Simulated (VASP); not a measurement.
Set up this calculation in VASP 6.6.1, as the native input.

```yaml
Task: single point
Functional: PBE
Dispersion: D3(BJ)
Potentials_or_basis: VASP PAW PBE potentials, release 64 (Tl_d)
Cutoff: 520 eV
k_mesh: 20 × 20 × 20
Occupations: gaussian, width 0.15 eV
Spin: no spin polarisation
Dipole_correction: no
Further_INCAR_settings: ALGO = Fast; EDIFF = 1e-07; NBANDS = 12
```

The structure of Tl lies in POSCAR:

```
Tl
1.0
   -2.0490500196      2.0490500196      1.7416925167
    2.0490500196     -2.0490500196      1.7416925167
    2.0490500196      2.0490500196     -1.7416925167
Tl
1
Direct
    0.0000000000      0.0000000000      0.0000000000
```

This cell differs from its parent crystal: ratio of the length along z to the lengths across it x 0.85, volume and fractional coordinates fixed.

These files were run (other wordings do the same):

INCAR

```
SYSTEM = Tl
ALGO     = Fast           ! electronic algorithm
EDIFF    = 1E-7           ! SCF threshold, eV
ENCUT    = 520            ! plane-wave cutoff, eV
GGA      = PE             ! functional
ISIF     = 2              ! what is computed and relaxed
ISMEAR   = 0              ! smearing method
IVDW     = 12             ! dispersion correction
LASPH    = .TRUE.         ! aspherical terms in the spheres
LCHARG   = .FALSE.        ! write CHGCAR
LREAL    = .FALSE.        ! projectors in reciprocal space
LWAVE    = .FALSE.        ! write WAVECAR
NBANDS   = 12             ! bands
NELM     = 100            ! most SCF steps
PREC     = Accurate       ! precision mode
SIGMA    = 0.15           ! smearing width, eV
```

KPOINTS

```
k-points
0
G
  20 20 20
  0 0 0
```

Potentials or basis: VASP PAW PBE potentials, release 64 (Tl_d).

Launch:

```bash
$ cat potpaw_PBE.64/Tl_d/POTCAR > POTCAR
$ mpirun -np 1 vasp_std > vasp.out
```

It gave:

- Pressure: 0.4 GPa
- Band gap on the k mesh: zero (an odd number of electrons rules out a gap without spin polarisation)
- Dispersion energy per atom: -0.335 eV

Caveat: spin-orbit coupling is left out, which moves the levels of the heavy elements.

Run time: 92 s on 1 thread of Intel(R) Xeon(R) 6975P-C (Granite Rapids), with other jobs on the host, peak memory 0.33 GiB.
